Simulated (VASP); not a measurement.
# NbAs (P-3m1) in VASP: notebook

Runs on NbAs. Level: PBE. Tasks: single point.

All numbers are computed with VASP 6.6.1; they aren't measurements. Logs are shortened: lines on timing, memory, paths and dates and some standing lists are left out, and cuts for length are marked.

## (1) The cell of the first run

It takes space group P-3m1 (No. 164, trigonal). Conventional cell: a = 3.917 Å, b = 3.917 Å, c = 12.536 Å, α = 90.00°, β = 90.00°, γ = 120.00°. Nb (site symmetry 3m) has 3 As at 2.72 Å within 3.6 Å. Within 3.6 Å of As (site symmetry 3m) lie 3 Nb at 2.72 Å.

## (2) Single point, PBE (atoms taken out)

Contents of INCAR:

```
SYSTEM = NbAs
ALGO = Normal
EDIFF = 1E-6
ENCUT = 500
GGA = PE
GGA_COMPAT = .FALSE.
ISIF = 2
ISMEAR = 0
LASPH = .TRUE.
LCHARG = .TRUE.
LELF = .TRUE.
LREAL = .FALSE.
LVHAR = .TRUE.
LWAVE = .FALSE.
NBANDS = 26
NELM = 120
PREC = Accurate
SIGMA = 0.1
```

Contents of KPOINTS:

```
k-points
0
G
  6 6 2
  0 0 0
```

Contents of POSCAR:

```
NbAs
1.0
    3.9173913000      0.0000000000      0.0000000000
   -1.9586956500      3.3925603900      0.0000000000
    0.0000000000      0.0000000000     12.5356521700
Nb As
2 2
Direct
    0.0000000000      0.0000000000      0.7500000000
    0.0000000000      0.0000000000      0.2500000000
    0.3333333300      0.6666666700      0.8700000000
    0.6666666700      0.3333333300      0.1300000000
```

Potentials or basis: VASP PAW PBE potentials, release 64 (Nb_sv, As).

Command:

```console
$ cat potpaw_PBE.64/Nb_sv/POTCAR potpaw_PBE.64/As/POTCAR > POTCAR
$ mpirun -np 1 vasp_std > vasp.out
```

OUTCAR:

```text
SYSTEM = NbAs
   EDIFF = 1E-6
   ENCUT = 500
   GGA = PE
   ISIF = 2
   ISMEAR = 0
   LASPH = .TRUE.
   LREAL = .FALSE.
   NELM = 120
   PREC = Accurate

 ion  position               nearest neighbor table
   1  0.000  0.000  0.750-   3 2.72   3 2.72   3 2.72
   2  0.000  0.000  0.250-   4 2.72   4 2.72   4 2.72
   3  0.333  0.667  0.870-   1 2.72   1 2.72   1 2.72
   4  0.667  0.333  0.130-   2 2.72   2 2.72   2 2.72

  LATTYP: Found a hexagonal cell.
 ALAT       =     3.9173913000
 C/A-ratio  =     3.2000000026

  Lattice vectors:

 A1 = (   3.9173913000,   0.0000000000,   0.0000000000)
 A2 = (  -1.9586956500,   3.3925603900,   0.0000000000)
 A3 = (   0.0000000000,   0.0000000000,  12.5356521700)

Analysis of symmetry for initial positions (statically):
=====================================================================
 Subroutine PRICEL returns:
 Original cell was already a primitive cell.

 Routine SETGRP: Setting up the symmetry group for a
 hexagonal supercell.

 Subroutine GETGRP returns: Found 12 space group operations
 (whereof 12 operations were pure point group operations)
 out of a pool of 24 trial point group operations.

The static configuration has the point symmetry D_3d.

Analysis of symmetry for dynamics (positions and initial velocities):
=====================================================================
 Subroutine PRICEL returns:
 Original cell was already a primitive cell.

 Routine SETGRP: Setting up the symmetry group for a
 hexagonal supercell.

 Subroutine GETGRP returns: Found 12 space group operations
 (whereof 12 operations were pure point group operations)
 out of a pool of 24 trial point group operations.

The dynamic configuration has the point symmetry D_3d.

 Subroutine INISYM returns: Found 12 space group operations
 (whereof 12 operations are pure point group operations),
 and found     1 'primitive' translations

----------------------------------------------------------------------------------------

                                     Primitive cell

  volume of cell :     166.5986

  direct lattice vectors                    reciprocal lattice vectors
     3.917391300  0.000000000  0.000000000     0.255271920  0.147381312  0.000000000
    -1.958695650  3.392560390  0.000000000     0.000000000  0.294762623  0.000000000
     0.000000000  0.000000000 12.535652170     0.000000000  0.000000000  0.079772475

  length of vectors
     3.917391300  3.917391307 12.535652170     0.294762624  0.294762623  0.079772475

  position of ions in fractional coordinates (direct lattice)
     0.000000000  0.000000000  0.750000000
     0.000000000  0.000000000  0.250000000
     0.333333330  0.666666670  0.870000000
     0.666666670  0.333333330  0.130000000

  ion indices of the primitive-cell ions
   primitive index   ion index
                 1           1
                 2           2
                 3           3
                 4           4

----------------------------------------------------------------------------------------

 KPOINTS: k-points

Automatic generation of k-mesh.
 Grid dimensions read from file:
 generate k-points for:    6    6    2

 Generating k-lattice:

  Cartesian coordinates                     Fractional coordinates (reciprocal lattice)
     0.042545320  0.024563552  0.000000000     0.166666667  0.000000000  0.000000000
     0.000000000  0.049127104  0.000000000     0.000000000  0.166666667  0.000000000
     0.000000000  0.000000000  0.039886238     0.000000000  0.000000000  0.500000000

  Length of vectors
     0.049127104  0.049127104  0.039886238

  Shift w.r.t. Gamma in fractional coordinates (k-lattice)
     0.000000000  0.000000000  0.000000000

 Subroutine IBZKPT returns following result:
 ===========================================

 Found     14 irreducible k-points:

 Following reciprocal coordinates:
            Coordinates               Weight
  0.000000  0.000000  0.000000      1.000000
  0.166667 -0.000000  0.000000      6.000000
  0.333333 -0.000000  0.000000      6.000000
  0.500000 -0.000000  0.000000      3.000000
  0.166667  0.166667  0.000000      6.000000
  0.333333  0.166667  0.000000     12.000000
  0.333333  0.333333  0.000000      2.000000
  0.000000  0.000000  0.500000      1.000000
  0.166667 -0.000000  0.500000      6.000000
  0.333333 -0.000000  0.500000      6.000000
  0.500000 -0.000000  0.500000      3.000000
  0.166667  0.166667  0.500000      6.000000
  0.333333  0.166667  0.500000     12.000000
  0.333333  0.333333  0.500000      2.000000
   k-points           NKPTS =     14   k-points in BZ     NKDIM =     14   number of bands    NBANDS=     26
   number of dos      NEDOS =    301   number of ions     NIONS =      4
   total plane-waves  NPLWV =  86400
   dimension x,y,z NGX =    30 NGY =   30 NGZ =   96
   dimension x,y,z NGXF=    60 NGYF=   60 NGZF=  192
   ions per type =               2   2
   NGX,Y,Z   is equivalent  to a cutoff of  12.73, 12.73, 12.73 a.u.
   NGXF,Y,Z  is equivalent  to a cutoff of  25.46, 25.46, 25.46 a.u.
 SYSTEM =  NbAs
   PREC   = accura    normal or accurate (medium, high low for compatibility)
   ISTART =      0    job   : 0-new  1-cont  2-samecut
   ICHARG =      2    charge: 1-file 2-atom 10-const
   ISPIN  =      1    spin polarized calculation?
   LNONCOLLINEAR =      F non collinear calculations
   LSORBIT =      F    spin-orbit coupling
   LASPH  =      T    aspherical Exc in radial PAW
   ENCUT  =  500.0 eV  36.75 Ry    6.06 a.u.   7.14  7.14 22.86*2*pi/ulx,y,z
   NELM   =    120;   NELMIN=  2; NELMDL= -5     # of ELM steps
   EDIFF  = 0.1E-05   stopping-criterion for ELM
   LREAL  =      F    real-space projection
   EDIFFG = 0.1E-04   stopping-criterion for IOM
   NSW    =      0    number of steps for IOM
   IBRION =     -1    ionic relax: 0-MD 1-quasi-New 2-CG
   NFREE  =      0    steps in history (QN), initial steepest desc. (CG)
   ISIF   =      2    stress and relaxation
   ISYM   =      2    0-nonsym 1-usesym 2-fastsym
   POTIM  = 0.5000    time-step for ionic-motion
   TEBEG  =    0.0;   TEEND  =   0.0 temperature during run
   PSTRESS=    0.0 pullay stress
   NELECT =      36.0000    total number of electrons
   NUPDOWN=      -1.0000    fix difference up-down
   EMIN   =  10.00;   EMAX   =-10.00  energy-range for DOS
   EFERMI =   0.00;   METHOD = LEGACY
   ISMEAR =     0;   SIGMA  =   0.10  broadening in eV -4-tet -1-fermi 0-gaus
   EFERMI_NEDOS =   21; number of points for ismear=-14 and -15
   IALGO  =     38    algorithm
   IMIX   =      4    mixing-type and parameters
     AMIX     =   0.40;   BMIX     =  1.00
     AMIX_MAG =   1.60;   BMIX_MAG =  1.00
  volume/ion in A,a.u.               =      41.65       281.07
  Fermi-wavevector in a.u.,A,eV,Ry     =   0.982393  1.856453 13.130923  0.965096
  Thomas-Fermi vector in A             =   2.113472
   LORBIT       =      0    0 simple, 1 ext, 2 COOP (PROOUT), +10 PAW based schemes
   GGA     = PE    functional components
   LHFCALC =     F    Hartree Fock is set to
   AEXX    =    0.0000 exact exchange contribution
   IVDW    =     0    specifies the selected vdW correction
   LEPSILON=     F    determine dielectric tensor
   LRPA    =     F    only Hartree local field effects (RPA)
 non-spin polarized calculation
 Gauss-broadening in eV      SIGMA  =   0.10
  energy-cutoff  :      500.00
  volume of cell :      166.60
 maximum number of plane-waves:      4260
 NGX is ok and might be reduce to    30

 number of electron      36.0000001 magnetization

 Free energy of the ion-electron system (eV)
  ---------------------------------------------------
  ext. energy  EPLUGINS =         0.00000000
  ---------------------------------------------------
  free energy    TOTEN  =       -24.74200258 eV

  energy without entropy =      -24.70732871  energy(sigma->0) =      -24.72466564

 E-fermi :   1.7943     XC(G=0):  -7.4863

 val. band max:        1.7484660617   @ k =   0.1667  -0.0000   0.0000
 cond. band min:       1.8020084183   @ k =   0.5000  -0.0000   0.0000
 fundamental gap:      0.0535423566
 Fermi energy:         1.7943360104

 k-point     1 :       0.0000    0.0000    0.0000
  band No.  band energies     occupation
      1     -53.8216      2.00000
      2     -53.8216      2.00000
      3     -29.9574      2.00000
      4     -29.9573      2.00000
      5     -29.7403      2.00000
      6     -29.7403      2.00000
[... 18 lines left out ...]
     25       5.0710      0.00000
     26       5.1000      0.00000

 k-point     2 :       0.1667   -0.0000    0.0000
  band No.  band energies     occupation
      1     -53.8208      2.00000
      2     -53.8208      2.00000
      3     -29.9552      2.00000
      4     -29.9551      2.00000
      5     -29.7545      2.00000
      6     -29.7545      2.00000
[... 18 lines left out ...]
     25       4.5504      0.00000
     26       4.9870      0.00000

 k-point     3 :       0.3333   -0.0000    0.0000
  band No.  band energies     occupation
      1     -53.8191      2.00000
      2     -53.8191      2.00000
      3     -29.9507      2.00000
      4     -29.9507      2.00000
      5     -29.7829      2.00000
      6     -29.7829      2.00000
[... 18 lines left out ...]
     25       4.6547      0.00000
     26       4.9368      0.00000

 k-point     4 :       0.5000   -0.0000    0.0000
  band No.  band energies     occupation
      1     -53.8183      2.00000
      2     -53.8183      2.00000
      3     -29.9484      2.00000
      4     -29.9484      2.00000
      5     -29.7970      2.00000
      6     -29.7970      2.00000
[... 18 lines left out ...]
     25       4.2844      0.00000
     26       4.5749      0.00000
[... 206 lines left out ...]
      1     -53.8195      2.00000
      2     -53.8195      2.00000
      3     -29.9518      2.00000
      4     -29.9518      2.00000
      5     -29.7731      2.00000
      6     -29.7731      2.00000
[... 18 lines left out ...]
     25       4.4829      0.00000
     26       4.8041      0.00000

 k-point    13 :       0.3333    0.1667    0.5000
  band No.  band energies     occupation
      1     -53.8183      2.00000
      2     -53.8183      2.00000
      3     -29.9484      2.00000
      4     -29.9484      2.00000
      5     -29.7899      2.00000
      6     -29.7899      2.00000
[... 18 lines left out ...]
     25       4.3195      0.00000
     26       4.5380      0.00000

 k-point    14 :       0.3333    0.3333    0.5000
  band No.  band energies     occupation
      1     -53.8179      2.00000
      2     -53.8179      2.00000
      3     -29.9473      2.00000
      4     -29.9473      2.00000
      5     -29.7834      2.00000
      6     -29.7834      2.00000
[... 18 lines left out ...]
     25       4.6650      0.00000
     26       4.6735      0.00000

------------------------ aborting loop because EDIFF is reached ----------------------------------------

  FORCE on cell =-STRESS in cart. coord.  units (eV):
  Direction    XX          YY          ZZ          XY          YZ          ZX
  --------------------------------------------------------------------------------------
  -------------------------------------------------------------------------------------
  Total      -12.6577657    -12.6577658     -8.2426497      0.0000000      0.0000000      0.0000000
  in kB     -121.7295903   -121.7295909    -79.2694692      0.0000000      0.0000000      0.0000000
  external PRESSURE =    -107.5762168 kB  Pullay stress =       0.0000000 kB

 VOLUME and BASIS-vectors are now :
 -----------------------------------------------------------------------------
  energy-cutoff  :      500.00
  volume of cell :      166.60
      direct lattice vectors                 reciprocal lattice vectors
     3.917391300  0.000000000  0.000000000     0.255271920  0.147381312  0.000000000
    -1.958695650  3.392560390  0.000000000     0.000000000  0.294762623  0.000000000
     0.000000000  0.000000000 12.535652170     0.000000000  0.000000000  0.079772475

 POSITION                                       TOTAL-FORCE (eV/Angst)
 -----------------------------------------------------------------------------------
      0.00000      0.00000      9.40174         0.000000     -0.000000      2.484081
      0.00000      0.00000      3.13391        -0.000000      0.000000     -2.484081
     -0.00000      2.26171     10.90602         0.000000      0.000000     -2.486613
      1.95870      1.13085      1.62963        -0.000000      0.000000      2.486613
 -----------------------------------------------------------------------------------
    total drift:                               -0.000000     -0.000000      0.000000

  FREE ENERGIE OF THE ION-ELECTRON SYSTEM (eV)
  ---------------------------------------------------
  free  energy   TOTEN  =       -24.7420025752 eV

  energy  without entropy=      -24.7073287079  energy(sigma->0) =      -24.72466564
```

It used 110 s of CPU time on 1 thread of Intel Xeon 8481C (shared host).

What came out:

* Free energy: -24.7420 eV
* Pressure: -10.8 GPa
* Largest force: 2.487 eV/Å
* Band gap on the k mesh: zero (bands 18 and 19 overlap by 0.10 eV)

Forces in eV/Å, atoms in the order of the input:
```
Nb   0.000  0.000  2.484
Nb   0.000  0.000 -2.484
As   0.000  0.000 -2.487
As   0.000  0.000  2.487
```

Stress tensor (GPa, compression positive):
```
-12.17   0.00   0.00
  0.00 -12.17   0.00
  0.00   0.00  -7.93
```

Levels at points of the mesh, in eV from the Fermi level:
| k point | band 15 | band 16 | band 17 | band 18 | band 19 | band 20 | band 21 | band 22 |
| --- | --- | --- | --- | --- | --- | --- | --- | --- |
| (0.00, 0.00, 0.00) | -1.43 | -1.43 | -0.52 | 0.13 | 0.41 | 0.41 | 0.42 | 0.42 |
| (0.50, 0.00, 0.00) | -1.55 | -1.41 | -0.13 | 0.01 | 0.18 | 0.34 | 1.20 | 1.31 |
| (0.00, 0.00, 0.50) | -1.43 | -1.43 | -0.48 | 0.13 | 0.41 | 0.41 | 0.42 | 0.42 |
| (0.50, 0.00, 0.50) | -1.55 | -1.41 | -0.08 | -0.07 | 0.21 | 0.38 | 1.07 | 1.31 |

Caveat: the cell differs from its parent crystal (atoms taken out); the cell stands under tension; forces of over 1 eV/Å act on the atoms, so gaps and moduli don't describe the material at rest.

[end of part 1 of 2]

The gap in the log of VASP goes by the Fermi energy; the results here count the filled bands.